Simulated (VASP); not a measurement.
**Ca5SnN: single point with PBE**

Ca5SnN:

```
Ca Sn N
1.0
     3.70593    0.00000    0.00000
    -1.85296    3.20943    0.00000
     0.00000    0.00000   17.66928
Ca Sn N
5 1 1
Direct
  0.33333 0.66667 0.47667
  0.66667 0.33333 0.66456
  0.33333 0.66667 0.04387
  0.66667 0.33333 0.18399
  0.00000 0.00000 0.84332
  0.00000 0.00000 0.33808
  0.00000 0.00000 0.10951
```

- Program: VASP 6.6.1
- Task: single point
- Functional: PBE
- Potentials or basis: VASP PAW PBE potentials, release 64 (Ca_sv, Sn_d, N)
- Cutoff: 520 eV
- k mesh: 5 × 5 × 1
- Occupations: gaussian, width 0.2 eV
- Spin: no spin polarisation
- Dipole correction: no
- Further INCAR settings: ALGO = Normal; EDIFF = 1e-06; NBANDS = 44

```yaml
Pressure: 0.3 GPa
Largest_force: 0.070 eV/Å
Band_gap_on_the_k_mesh: zero (an odd number of electrons rules out a gap without spin polarisation)
```

Forces on the atoms (eV/Å):
```
Ca   0.000  0.000 -0.007
Ca   0.000  0.000  0.014
Ca   0.000  0.000  0.039
Ca   0.000  0.000  0.021
Ca   0.000  0.000  0.006
Sn   0.000  0.000 -0.002
N    0.000  0.000 -0.070
```

Stress tensor (GPa, compression positive):
```
0.30 0.00 0.00
0.00 0.30 0.00
0.00 0.00 0.38
```

Levels at points of the mesh, in eV from the Fermi level:
```csv
k point,band 30,band 31,band 32,band 33,band 34,band 35,band 36,band 37,band 38,band 39
"(0.00, 0.00, 0.00)",-2.89,-1.80,-1.13,-1.13,-1.03,0.19,1.02,1.94,2.54,2.54
```

Run time: 2.7 min on 1 thread of AMD EPYC 9755 128-Core Processor, with other jobs on the host, peak memory 0.29 GiB.

Caveat: the k points lie up to 0.39 Å⁻¹ apart, too coarse for converged energies and pressures of a metal; spin-orbit coupling is left out, which moves the levels of the heavy elements.
